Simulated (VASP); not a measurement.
# RaS (Pm-3m) in VASP: a series of runs, part 2 of 2

VASP 6.6.1. Earlier steps stand in the parts before.

## 6. Single point, PBE (34.84 Å³/atom)

This run uses another cell than the first one, of 34.84 Å³/atom.

INCAR

```
SYSTEM = RaS
  PREC = Accurate
  ENCUT = 500
  EDIFF = 1E-6
  ISMEAR = 0
  SIGMA = 0.05
  LREAL = .FALSE.
  LASPH = .TRUE.
  NELM = 120
  ALGO = Normal
  ISIF = 2
  LWAVE = .FALSE.
  LCHARG = .FALSE.
  GGA = PE
  NBANDS = 15
  GGA_COMPAT = .FALSE.
```

KPOINTS

```
regular mesh
0
G
  6 6 6
  0 0 0
```

POSCAR

```
RaS
1.0
    4.1151516317      0.0000000000      0.0000000000
    0.0000000000      4.1151516317      0.0000000000
    0.0000000000      0.0000000000      4.1151516317
Ra S
1 1
Direct
    0.0000000000      0.0000000000      0.0000000000
    0.5000000000      0.5000000000      0.5000000000
```

Potentials or basis: VASP PAW PBE potentials, release 64 (Ra_sv, S).

On the command line:

```bash
$ cat potpaw_PBE.64/Ra_sv/POTCAR potpaw_PBE.64/S/POTCAR > POTCAR
$ mpirun -np 1 vasp_std > vasp.out
```

OUTCAR:

```text
SYSTEM = RaS
   PREC = Accurate
   ENCUT = 500
   EDIFF = 1E-6
   ISMEAR = 0
   LREAL = .FALSE.
   LASPH = .TRUE.
   NELM = 120
   ISIF = 2
   GGA = PE

 ion  position               nearest neighbor table
   1  0.000  0.000  0.000-
   2  0.500  0.500  0.500-

  LATTYP: Found a simple cubic cell.
 ALAT       =     4.1151516317

  Lattice vectors:

 A1 = (   4.1151516317,   0.0000000000,   0.0000000000)
 A2 = (   0.0000000000,   4.1151516317,   0.0000000000)
 A3 = (   0.0000000000,   0.0000000000,   4.1151516317)

Analysis of symmetry for initial positions (statically):
=====================================================================
 Subroutine PRICEL returns:
 Original cell was already a primitive cell.

 Routine SETGRP: Setting up the symmetry group for a
 simple cubic supercell.

 Subroutine GETGRP returns: Found 48 space group operations
 (whereof 48 operations were pure point group operations)
 out of a pool of 48 trial point group operations.

The static configuration has the point symmetry O_h .
[... 165 lines left out ...]
      1     -26.1977      2.00000
      2      -7.6007      2.00000
      3      -7.6007      2.00000
      4      -7.6007      2.00000
      5      -7.5710      2.00000
      6       2.9359      2.00000
      7       2.9359      2.00000
      8       2.9359      2.00000
      9       5.0373      0.00000
     10       5.0373      0.00000
     11       5.2088      0.00000
     12      10.0261      0.00000
     13      10.0261      0.00000
     14      10.0261      0.00000
[... 329 lines left out ...]
      2      -8.1476      2.00000
      3      -8.1476      2.00000
      4      -8.1476      2.00000
      5      -7.0394      2.00000
      6       0.9791      2.00000
      7       0.9791      2.00000
      8       0.9791      2.00000
      9       9.9222      0.00000
     10       9.9222      0.00000
     11       9.9222      0.00000
     12      10.1993      0.00000
     13      10.1993      0.00000
     14      10.1993      0.00000
     15      12.3629      0.00000

------------------------ aborting loop because EDIFF is reached ----------------------------------------

  FORCE on cell =-STRESS in cart. coord.  units (eV):
  Direction    XX          YY          ZZ          XY          YZ          ZX
  --------------------------------------------------------------------------------------
  -------------------------------------------------------------------------------------
  Total       -1.7529163     -1.7529163     -1.7529163      0.0000000      0.0000000     -0.0000000
  in kB      -40.3008519    -40.3008519    -40.3008519      0.0000000      0.0000000     -0.0000000
  external PRESSURE =     -40.3008519 kB  Pullay stress =       0.0000000 kB

 VOLUME and BASIS-vectors are now :
 -----------------------------------------------------------------------------
  energy-cutoff  :      500.00
  volume of cell :       69.69
      direct lattice vectors                 reciprocal lattice vectors
     4.115151632  0.000000000  0.000000000     0.243004411  0.000000000  0.000000000
     0.000000000  4.115151632  0.000000000     0.000000000  0.243004411  0.000000000
     0.000000000  0.000000000  4.115151632     0.000000000  0.000000000  0.243004411

 POSITION                                       TOTAL-FORCE (eV/Angst)
 -----------------------------------------------------------------------------------
      0.00000      0.00000      0.00000         0.000000      0.000000      0.000000
      2.05758      2.05758      2.05758         0.000000      0.000000      0.000000
 -----------------------------------------------------------------------------------
    total drift:                                0.000000     -0.000000     -0.000000

  FREE ENERGIE OF THE ION-ELECTRON SYSTEM (eV)
  ---------------------------------------------------
  free  energy   TOTEN  =        -8.8808465996 eV

  energy  without entropy=       -8.8808465996  energy(sigma->0) =       -8.88084660
```

OSZICAR:

```text
N       E                     dE             d eps       ncg     rms          rms(c)
DAV:   1     0.101040968145E+03    0.10104E+03   -0.59131E+03   600   0.878E+02
DAV:   2    -0.878796571767E+00   -0.10192E+03   -0.94935E+02   739   0.185E+02
DAV:   3    -0.932464213079E+01   -0.84458E+01   -0.83177E+01   888   0.576E+01
DAV:   4    -0.955661571209E+01   -0.23197E+00   -0.23171E+00   924   0.116E+01
DAV:   5    -0.956453964531E+01   -0.79239E-02   -0.79237E-02   962   0.144E+00    0.690E+00
DAV:   6    -0.890012253391E+01    0.66442E+00   -0.90541E-01   740   0.507E+00    0.521E+00
DAV:   7    -0.887673224014E+01    0.23390E-01   -0.27834E-01   803   0.281E+00    0.453E+00
DAV:   8    -0.888042044250E+01   -0.36882E-02   -0.43220E-02   812   0.116E+00    0.111E+00
DAV:   9    -0.888069842265E+01   -0.27798E-03   -0.34583E-03   831   0.406E-01    0.276E-01
DAV:  10    -0.888075993433E+01   -0.61512E-04   -0.46219E-04   819   0.150E-01    0.316E-01
DAV:  11    -0.888084393151E+01   -0.83997E-04   -0.22403E-04   768   0.101E-01    0.788E-02
DAV:  12    -0.888084702175E+01   -0.30902E-05   -0.10829E-05   882   0.232E-02    0.769E-02
DAV:  13    -0.888084659960E+01    0.42215E-06   -0.41321E-06   796   0.108E-02
   1 F= -.88808466E+01 E0= -.88808466E+01  d E =-.335137E-15
```

stdout:

```text
POSCAR found type information on POSCAR RaS
 POSCAR found :  2 types and       2 ions
 scaLAPACK will be used
 LDA part: xc-table for (Slater+PW92), standard interpolation
 POSCAR, INCAR and KPOINTS ok, starting setup
 FFT: planning ... GRIDC
 FFT: planning ... GRID_SOFT
 FFT: planning ... GRID
 WAVECAR not read
 entering main loop
```

It took 14 s on 1 thread of Intel Xeon Platinum 8488C (Sapphire Rapids), shared host; peak memory 0.18 GiB.

Results:

* Free energy: -8.8808 eV
* Pressure: -4.0 GPa
* Band gap on the k mesh: 2.06 eV (least direct gap 2.10 eV)

Levels at points of the mesh, in eV from the valence-band top:
| k point | band 6 | band 7 | band 8 | band 9 | band 10 | band 11 |
| --- | --- | --- | --- | --- | --- | --- |
| (0.00, 0.00, 0.00) | -0.04 | -0.04 | -0.04 | 2.06 | 2.06 | 2.23 |
| (0.50, 0.00, 0.00) | -2.41 | -0.42 | -0.42 | 2.99 | 5.45 | 5.56 |
| (0.50, 0.50, 0.00) | -0.95 | -0.95 | 0.00 | 2.25 | 3.44 | 4.85 |
| (0.50, 0.50, 0.50) | -2.00 | -2.00 | -2.00 | 6.95 | 6.95 | 6.95 |

Caveat: the cell stands under tension; spin-orbit coupling is left out, which moves the levels of the heavy elements. A k mesh can miss the band edges.

## 7. Summary

| level | potentials or basis | cell | gap on the mesh (eV) | pressure (GPa) |
| --- | --- | --- | --- | --- |
| LDA | VASP PAW LDA potentials, release 64 (Ra_sv, S) | a = 3.941 Å, 2 atoms | 1.72 | -3.6 |
| PBE | VASP PAW PBE potentials, release 64 (Ra_sv, S) | a = 3.977 Å, 2 atoms | 1.97 | -0.9 |
| PBE | VASP PAW PBE potentials, release 64 (Ra_sv, S) | a = 3.946 Å, 2 atoms | 1.93 | 0.0 |
| PBE | VASP PAW PBE potentials, release 64 (Ra_sv, S) | a = 4.045 Å, 2 atoms | 2.04 | -2.7 |
| PBE | VASP PAW PBE potentials, release 64 (Ra_sv, S) | a = 4.115 Å, 2 atoms | 2.06 | -4.0 |

Alike in all rows: task single point; no spin polarisation; k mesh 6 × 6 × 6; cutoff (eV) 500; smearing gaussian 0.05 eV.

Caveats: spin-orbit coupling is left out, which moves the levels of the heavy elements; the cell stands under tension (at least some runs).

Absolute energies hang on the potentials; compare differences alone.
